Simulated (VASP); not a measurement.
# Al2O3 (R3m) in VASP: a series of runs, part 2 of 2

VASP 6.6.1. The steps go on from the part before.

**4. Single point, PBEsol**

This run uses another cell than the first one, of 9.00 Å³/atom.

File INCAR:

```
PREC = Accurate ; ENCUT = 600
EDIFF = 1E-6 ; ISMEAR = 0
SIGMA = 0.05 ; LREAL = False
LASPH = True ; NELM = 120
ALGO = Normal ; ISIF = 2
LWAVE = False ; LCHARG = False
GGA = PS ; NBANDS = 20
GGA_COMPAT = False
```

File KPOINTS:

```
Automatic mesh
0
Gamma
  7 7 7
```

File POSCAR:

```
Al2O3
1.0
    1.5008430000      0.8665120000      5.7667140000
   -1.5008430000      0.8665120000      5.7667140000
    0.0000000000     -1.7330250000      5.7667140000
Al O
2 3
Direct
    0.8070610000      0.8070610000      0.8070610000
    0.3067400000      0.3067400000      0.3067400000
    0.9718270000      0.9718270000      0.9718270000
    0.4178760000      0.4178760000      0.4178760000
    0.1934950000      0.1934950000      0.1934950000
```

Potentials or basis: VASP PAW PBE potentials, release 64 (Al, O).

Command:

```bash
> cat potpaw_PBE.64/Al/POTCAR potpaw_PBE.64/O/POTCAR > POTCAR
> mpirun -np 1 vasp_std > vasp.out
```

OUTCAR:

```text
PREC = Accurate
   ENCUT = 600
   EDIFF = 1E-6
   ISMEAR = 0
   LREAL = False
   LASPH = True
   NELM = 120
   ISIF = 2
   GGA = PS

 ion  position               nearest neighbor table
   1  0.807  0.807  0.807-   5 1.96   5 1.96   5 1.96   4 1.98   4 1.98   4 1.98   2 3.36   2 3.36
                             2 3.36
   2  0.307  0.307  0.307-   3 1.73   3 1.73   3 1.73   4 1.92   5 1.96   1 3.36   1 3.36   1 3.36

   3  0.972  0.972  0.972-   2 1.73   2 1.73   2 1.73
   4  0.418  0.418  0.418-   2 1.92   1 1.98   1 1.98   1 1.98
   5  0.193  0.193  0.193-   2 1.96   1 1.96   1 1.96   1 1.96

  LATTYP: Found a trigonal (rhomboedric) cell.
 ALAT       =     6.0214917682
 COS(alpha) =     0.8757511207

  Lattice vectors:

 A1 = (   1.5008430000,   0.8665120000,   5.7667140000)
 A2 = (  -1.5008430000,   0.8665120000,   5.7667140000)
 A3 = (   0.0000000000,  -1.7330250000,   5.7667140000)

Analysis of symmetry for initial positions (statically):
=====================================================================
 Subroutine PRICEL returns:
 Original cell was already a primitive cell.

[... 176 lines left out ...]

 val. band max:        6.2302793010   @ k =   0.0000   0.0000   0.0000
 cond. band min:      10.4140489571   @ k =   0.0000   0.0000   0.0000
 fundamental gap:      4.1837696561
 Fermi energy:         6.4442452019

 k-point     1 :       0.0000    0.0000    0.0000
  band No.  band energies     occupation
      1     -13.5780      2.00000
      2     -11.7955      2.00000
      3     -10.6369      2.00000
      4       1.1517      2.00000
      5       1.7112      2.00000
      6       2.3262      2.00000
[... 541 lines left out ...]
     19      20.1937      0.00000
     20      20.3755      0.00000

 [... further k-points ...]

------------------------ aborting loop because EDIFF is reached ----------------------------------------

  FORCE on cell =-STRESS in cart. coord.  units (eV):
  Direction    XX          YY          ZZ          XY          YZ          ZX
  --------------------------------------------------------------------------------------
  -------------------------------------------------------------------------------------
  Total        0.8789818      0.8789823      0.3403454      0.0000000     -0.0000000      0.0000000
  in kB       31.2968618     31.2968779     12.1182744      0.0000000     -0.0000007      0.0000000
  external PRESSURE =      24.9040047 kB  Pullay stress =       0.0000000 kB

 VOLUME and BASIS-vectors are now :
 -----------------------------------------------------------------------------
  energy-cutoff  :      600.00
  volume of cell :       45.00
      direct lattice vectors                 reciprocal lattice vectors
     1.500843000  0.866512000  5.766714000     0.333146105  0.192341944  0.057803005
    -1.500843000  0.866512000  5.766714000    -0.333146105  0.192341944  0.057803005
     0.000000000 -1.733025000  5.766714000     0.000000000 -0.384683888  0.057802972

 POSITION                                       TOTAL-FORCE (eV/Angst)
 -----------------------------------------------------------------------------------
      0.00000     -0.00000     13.96227         0.000000      0.000000     -0.019336
      0.00000     -0.00000      5.30665         0.000000      0.000000     -0.000410
      0.00000     -0.00000     16.81275         0.000000      0.000000     -0.011775
      0.00000     -0.00000      7.22931         0.000000      0.000000     -0.027567
      0.00000     -0.00000      3.34749         0.000000     -0.000000      0.059088
 -----------------------------------------------------------------------------------
    total drift:                               -0.000000      0.000029     -0.000035

  FREE ENERGIE OF THE ION-ELECTRON SYSTEM (eV)
  ---------------------------------------------------
  free  energy   TOTEN  =       -38.7915878596 eV

  energy  without entropy=      -38.7915878596  energy(sigma->0) =      -38.79158786
```

stdout:

```text
POSCAR found type information on POSCAR AlO
 POSCAR found :  2 types and       5 ions
 scaLAPACK will be used
 -----------------------------------------------------------------------------
|                                                                             |
|                                                                             |
|     You enforced a specific xc type in the INCAR file but a different       |
|     I HOPE YOU KNOW WHAT YOU ARE DOING!                                     |
|                                                                             |
 -----------------------------------------------------------------------------

 LDA part: xc-table for (Slater+PW92), standard interpolation
 POSCAR, INCAR and KPOINTS ok, starting setup
 FFT: planning ... GRIDC
 FFT: planning ... GRID_SOFT
 FFT: planning ... GRID
 WAVECAR not read
 entering main loop
```

It took 2.4 min on 1 thread of Intel Xeon Platinum 8375C at 2.90GHz (Ice Lake), shared host; peak memory 0.3 GiB.

What came out:

```yaml
Free_energy: -38.7916 eV
Pressure: 2.5 GPa
Largest_force: 0.059 eV/Å
Band_gap_on_the_k_mesh: 4.18 eV
```

Forces in eV/Å, atoms in the order of the input:
```
Al   0.000  0.000 -0.019
Al   0.000  0.000  0.000
O    0.000  0.000 -0.012
O    0.000  0.000 -0.028
O    0.000  0.000  0.059
```

Stress tensor (GPa, compression positive):
```
3.13 0.00 0.00
0.00 3.13 0.00
0.00 0.00 1.21
```

Caveat: the PAW data sets were made with another functional, which shifts forces and pressure a little.

**5. Single point, PBEsol**

This run uses another cell than the first one, of 9.13 Å³/atom.

File INCAR:

```
SYSTEM = Al2O3
PREC     = Accurate       ! precision mode
ENCUT    = 600            ! plane-wave cutoff, eV
EDIFF    = 1E-6           ! SCF threshold, eV
ISMEAR   = 0              ! smearing method
SIGMA    = 0.05           ! smearing width, eV
LREAL    = .FALSE.        ! projectors in reciprocal space
LASPH    = .TRUE.         ! aspherical terms in the spheres
NELM     = 120            ! most SCF steps
ALGO     = Normal         ! electronic algorithm
ISIF     = 2              ! what is computed and relaxed
LWAVE    = .FALSE.        ! write WAVECAR
LCHARG   = .FALSE.        ! write CHGCAR
GGA      = PS             ! functional
NBANDS   = 20             ! bands
GGA_COMPAT= .FALSE.
```

File KPOINTS:

```
Automatic mesh
0
G
  7 7 7
  0 0 0
```

POSCAR, as its differences from that of step 4:

```diff
@@ -2,5 +2,5 @@
 1.0
-    1.5008430000      0.8665120000      5.7667140000
-   -1.5008430000      0.8665120000      5.7667140000
-    0.0000000000     -1.7330250000      5.7667140000
+    1.5008430000      0.8665120000      5.8532147100
+   -1.5008430000      0.8665120000      5.8532147100
+    0.0000000000     -1.7330250000      5.8532147100
 Al O
```

Command:

```bash
> cat potpaw_PBE.64/Al/POTCAR potpaw_PBE.64/O/POTCAR > POTCAR
> mpirun -np 1 vasp_std > vasp.out
```

It took 3.2 min on 1 thread of Intel Xeon Platinum 8375C at 2.90GHz (Ice Lake), shared host; peak memory 0.32 GiB.

Results (log left out):

- Free energy: -38.7859 eV
- Pressure: -0.5 GPa
- Largest force: 0.075 eV/Å
- Band gap on the k mesh: 4.11 eV

Forces on the atoms (eV/Å):
```
Al   0.000  0.000 -0.066
Al   0.000  0.000  0.047
O    0.000  0.000 -0.006
O    0.000  0.000 -0.050
O    0.000  0.000  0.075
```

Stress tensor (GPa, compression positive):
```
 1.68  0.00  0.00
 0.00  1.68  0.00
 0.00  0.00 -4.75
```

Levels at points of the mesh, in eV from the valence-band top:
```
           k point  band 9  band 10  band 11  band 12  band 13  band 14  band 15  band 16
(0.00, 0.00, 0.00)   -1.78    -0.92    -0.92     0.00     4.11     7.53     7.68    12.38
```

Caveat: the stress differs along the axes, from -5 to 2 GPa; the PAW data sets were made with another functional, which shifts forces and pressure a little. A k mesh can miss the band edges.

**6. Single point, PBEsol**

This run uses another cell than the first one, of 9.27 Å³/atom.

INCAR is that of step 5.

File KPOINTS:

```
regular mesh
0
G
  7 7 7
  0 0 0
```

POSCAR, as its differences from that of step 5:

```diff
@@ -2,5 +2,5 @@
 1.0
-    1.5008430000      0.8665120000      5.8532147100
-   -1.5008430000      0.8665120000      5.8532147100
-    0.0000000000     -1.7330250000      5.8532147100
+    1.5008430000      0.8665120000      5.9397154200
+   -1.5008430000      0.8665120000      5.9397154200
+    0.0000000000     -1.7330250000      5.9397154200
 Al O
```

Potentials or basis: VASP PAW PBE potentials, release 64 (Al, O).

Command:

```bash
> cat potpaw_PBE.64/Al/POTCAR potpaw_PBE.64/O/POTCAR > POTCAR
> mpirun -np 1 vasp_std > vasp.out
```

OUTCAR:

```text
SYSTEM = Al2O3
   PREC = Accurate
   ENCUT = 600
   EDIFF = 1E-6
   ISMEAR = 0
   LREAL = .FALSE.
   LASPH = .TRUE.
   NELM = 120
   ISIF = 2
   GGA = PS

 ion  position               nearest neighbor table
   1  0.807  0.807  0.807-   5 1.97   5 1.97   5 1.97   4 2.00   4 2.00   4 2.00
   2  0.307  0.307  0.307-   3 1.73   3 1.73   3 1.73   4 1.98   5 2.02
   3  0.972  0.972  0.972-   2 1.73   2 1.73   2 1.73
   4  0.418  0.418  0.418-   2 1.98   1 2.00   1 2.00   1 2.00
   5  0.193  0.193  0.193-   1 1.97   1 1.97   1 1.97   2 2.02

  LATTYP: Found a trigonal (rhomboedric) cell.
 ALAT       =     6.1873735969
 COS(alpha) =     0.8823239734

  Lattice vectors:

 A1 = (   1.5008430000,   0.8665120000,   5.9397154200)
 A2 = (  -1.5008430000,   0.8665120000,   5.9397154200)
 A3 = (   0.0000000000,  -1.7330250000,   5.9397154200)

Analysis of symmetry for initial positions (statically):
=====================================================================
 Subroutine PRICEL returns:
 Original cell was already a primitive cell.

 Routine SETGRP: Setting up the symmetry group for a
 trigonal (rhombohedral) supercell.

 Subroutine GETGRP returns: Found  6 space group operations
 (whereof  6 operations were pure point group operations)
 out of a pool of 12 trial point group operations.

The static configuration has the point symmetry C_3v.

Analysis of symmetry for dynamics (positions and initial velocities):
=====================================================================
 Subroutine PRICEL returns:
 Original cell was already a primitive cell.

 Routine SETGRP: Setting up the symmetry group for a
 trigonal (rhombohedral) supercell.

 Subroutine GETGRP returns: Found  6 space group operations
 (whereof  6 operations were pure point group operations)
 out of a pool of 12 trial point group operations.

The dynamic configuration has the point symmetry C_3v.

 Subroutine INISYM returns: Found  6 space group operations
 (whereof  6 operations are pure point group operations),
 and found     1 'primitive' translations

----------------------------------------------------------------------------------------

                                     Primitive cell

  volume of cell :      46.3476

  direct lattice vectors                    reciprocal lattice vectors
     1.500843000  0.866512000  5.939715420     0.333146105  0.192341944  0.056119422
    -1.500843000  0.866512000  5.939715420    -0.333146105  0.192341944  0.056119422
     0.000000000 -1.733025000  5.939715420     0.000000000 -0.384683888  0.056119390

  length of vectors
     6.187373597  6.187373597  6.187373831     0.388755888  0.388755888  0.388755810

  position of ions in fractional coordinates (direct lattice)
     0.807061000  0.807061000  0.807061000
     0.306740000  0.306740000  0.306740000
     0.971827000  0.971827000  0.971827000
     0.417876000  0.417876000  0.417876000
     0.193495000  0.193495000  0.193495000

  ion indices of the primitive-cell ions
   primitive index   ion index
                 1           1
                 2           2
                 3           3
                 4           4
                 5           5

[... 25 lines left out ...]

 Following reciprocal coordinates:
            Coordinates               Weight
  0.000000  0.000000  0.000000      1.000000
  0.142857  0.000000  0.000000      6.000000
  0.285714  0.000000  0.000000      6.000000
  0.428571  0.000000 -0.000000      6.000000
  0.142857  0.142857  0.000000      6.000000
  0.285714  0.142857  0.000000     12.000000
[... 16 lines left out ...]
  0.285714  0.285714  0.142857      6.000000
  0.428571  0.285714  0.142857     12.000000
 [... further k-points ...]
   k-points           NKPTS =     44   k-points in BZ     NKDIM =     44   number of bands    NBANDS=     20
   number of dos      NEDOS =    301   number of ions     NIONS =      5
   total plane-waves  NPLWV = 125000
   dimension x,y,z NGX =    50 NGY =   50 NGZ =   50
   dimension x,y,z NGXF=   100 NGYF=  100 NGZF=  100
   ions per type =               2   3
   NGX,Y,Z   is equivalent  to a cutoff of  13.43, 13.43, 13.43 a.u.
   NGXF,Y,Z  is equivalent  to a cutoff of  26.87, 26.87, 26.87 a.u.
 SYSTEM =  Al2O3
   PREC   = accura    normal or accurate (medium, high low for compatibility)
   ISTART =      0    job   : 0-new  1-cont  2-samecut
   ICHARG =      2    charge: 1-file 2-atom 10-const
   ISPIN  =      1    spin polarized calculation?
   LNONCOLLINEAR =      F non collinear calculations
   LSORBIT =      F    spin-orbit coupling
   LASPH  =      T    aspherical Exc in radial PAW
   ENCUT  =  600.0 eV  44.10 Ry    6.64 a.u.  12.36 12.36 12.36*2*pi/ulx,y,z
   NELM   =    120;   NELMIN=  2; NELMDL= -5     # of ELM steps
   EDIFF  = 0.1E-05   stopping-criterion for ELM
   LREAL  =      F    real-space projection
   EDIFFG = 0.1E-04   stopping-criterion for IOM
   NSW    =      0    number of steps for IOM
   IBRION =     -1    ionic relax: 0-MD 1-quasi-New 2-CG
   NFREE  =      0    steps in history (QN), initial steepest desc. (CG)
   ISIF   =      2    stress and relaxation
   ISYM   =      2    0-nonsym 1-usesym 2-fastsym
   POTIM  = 0.5000    time-step for ionic-motion
   TEBEG  =    0.0;   TEEND  =   0.0 temperature during run
   PSTRESS=    0.0 pullay stress
   NELECT =      24.0000    total number of electrons
   NUPDOWN=      -1.0000    fix difference up-down
   EMIN   =  10.00;   EMAX   =-10.00  energy-range for DOS
   EFERMI =   0.00;   METHOD = LEGACY
   ISMEAR =     0;   SIGMA  =   0.05  broadening in eV -4-tet -1-fermi 0-gaus
   EFERMI_NEDOS =   21; number of points for ismear=-14 and -15
   IALGO  =     38    algorithm
   IMIX   =      4    mixing-type and parameters
     AMIX     =   0.40;   BMIX     =  1.00
     AMIX_MAG =   1.60;   BMIX_MAG =  1.00
  volume/ion in A,a.u.               =       9.27        62.55
  Fermi-wavevector in a.u.,A,eV,Ry     =   1.314628  2.484287 23.514232  1.728247
  Thomas-Fermi vector in A             =   2.444868
   LORBIT       =      0    0 simple, 1 ext, 2 COOP (PROOUT), +10 PAW based schemes
   GGA     = PS    functional components
   LHFCALC =     F    Hartree Fock is set to
   AEXX    =    0.0000 exact exchange contribution
   IVDW    =     0    specifies the selected vdW correction
   LEPSILON=     F    determine dielectric tensor
   LRPA    =     F    only Hartree local field effects (RPA)
 non-spin polarized calculation
 Gauss-broadening in eV      SIGMA  =   0.05
  energy-cutoff  :      600.00
  volume of cell :       46.35
 maximum number of plane-waves:      1562
 NGX is ok and might be reduce to    50
   NGX = 25   NGY = 25   NGZ = 25

 number of electron      23.9999999 magnetization

 Free energy of the ion-electron system (eV)
  ---------------------------------------------------
  ext. energy  EPLUGINS =         0.00000000
  ---------------------------------------------------
  free energy    TOTEN  =       -38.75634204 eV

  energy without entropy =      -38.75634204  energy(sigma->0) =      -38.75634204

 E-fermi :   6.1476     XC(G=0): -11.4654

 val. band max:        5.8401311721   @ k =   0.0000   0.0000   0.0000
 cond. band min:       9.8637245661   @ k =   0.0000   0.0000   0.0000
 fundamental gap:      4.0235933940
 Fermi energy:         6.1476281840

 k-point     1 :       0.0000    0.0000    0.0000
  band No.  band energies     occupation
      1     -13.8791      2.00000
      2     -12.0754      2.00000
      3     -10.8201      2.00000
      4       0.9372      2.00000
      5       1.3034      2.00000
      6       1.8348      2.00000
[... 541 lines left out ...]
     19      19.6140      0.00000
     20      19.8221      0.00000

 [... further k-points ...]

------------------------ aborting loop because EDIFF is reached ----------------------------------------

  FORCE on cell =-STRESS in cart. coord.  units (eV):
  Direction    XX          YY          ZZ          XY          YZ          ZX
  --------------------------------------------------------------------------------------
  -------------------------------------------------------------------------------------
  Total        0.1201922      0.1201923     -2.9445540      0.0000000      0.0000002      0.0000000
  in kB        4.1548951      4.1548973   -101.7895517      0.0000000      0.0000057      0.0000000
  external PRESSURE =     -31.1599198 kB  Pullay stress =       0.0000000 kB

 VOLUME and BASIS-vectors are now :
 -----------------------------------------------------------------------------
  energy-cutoff  :      600.00
  volume of cell :       46.35
      direct lattice vectors                 reciprocal lattice vectors
     1.500843000  0.866512000  5.939715420     0.333146105  0.192341944  0.056119422
    -1.500843000  0.866512000  5.939715420    -0.333146105  0.192341944  0.056119422
     0.000000000 -1.733025000  5.939715420     0.000000000 -0.384683888  0.056119390

 POSITION                                       TOTAL-FORCE (eV/Angst)
 -----------------------------------------------------------------------------------
      0.00000     -0.00000     14.38114         0.000000      0.000000     -0.106193
      0.00000     -0.00000      5.46584         0.000000     -0.000000      0.088910
      0.00000     -0.00000     17.31713         0.000000      0.000000     -0.001849
      0.00000     -0.00000      7.44619         0.000000      0.000000     -0.044586
      0.00000     -0.00000      3.44792         0.000000     -0.000000      0.063718
 -----------------------------------------------------------------------------------
    total drift:                                0.000000      0.000029      0.000146

  FREE ENERGIE OF THE ION-ELECTRON SYSTEM (eV)
  ---------------------------------------------------
  free  energy   TOTEN  =       -38.7563420446 eV

  energy  without entropy=      -38.7563420446  energy(sigma->0) =      -38.75634204
```

It took 3.5 min on 1 thread of Intel Xeon Platinum 8375C at 2.90GHz (Ice Lake), shared host; peak memory 0.32 GiB.

Results:

```
Free energy            : -38.7563 eV
Pressure               : -3.1 GPa
Largest force          : 0.106 eV/Å
Band gap on the k mesh : 4.02 eV
```

Forces in eV/Å, atoms in the order of the input:
```
Al   0.000  0.000 -0.106
Al   0.000  0.000  0.089
O    0.000  0.000 -0.002
O    0.000  0.000 -0.045
O    0.000  0.000  0.064
```

Stress tensor (GPa, compression positive):
```
  0.42   0.00   0.00
  0.00   0.42   0.00
  0.00   0.00 -10.18
```

Caveat: the stress differs along the axes, from -10 to 0 GPa; the PAW data sets were made with another functional, which shifts forces and pressure a little.

**7. Summary**

| cell | gap on the mesh (eV) | pressure (GPa) | largest force (eV/Å) |
| --- | --- | --- | --- |
| a = 5.856 Å, angles 29.7°, 5 atoms | 4.33 | 9.4 | 0.12 |
| a = 5.939 Å, angles 29.3°, 5 atoms | 4.26 | 5.8 | 0.05 |
| a = 6.021 Å, angles 28.9°, 5 atoms | 4.18 | 2.5 | 0.06 |
| a = 6.104 Å, angles 28.5°, 5 atoms | 4.11 | -0.5 | 0.08 |
| a = 6.187 Å, angles 28.1°, 5 atoms | 4.02 | -3.1 | 0.11 |

Alike in all rows: task single point; level PBEsol; potentials or basis VASP PAW PBE potentials, release 64 (Al, O); no spin polarisation; k mesh 7 × 7 × 7; cutoff (eV) 600; smearing gaussian 0.05 eV.

Caveats: the PAW data sets were made with another functional, which shifts forces and pressure a little; the stress differs along the axes, from 7 to 15 GPa (at least some runs); the cell stands under pressure (at least some runs); the stress differs along the axes, from -5 to 2 GPa (at least some runs); the stress differs along the axes, from -10 to 0 GPa (at least some runs).

Total energies depend on the potentials used, so only differences within one code and one set of settings carry meaning.
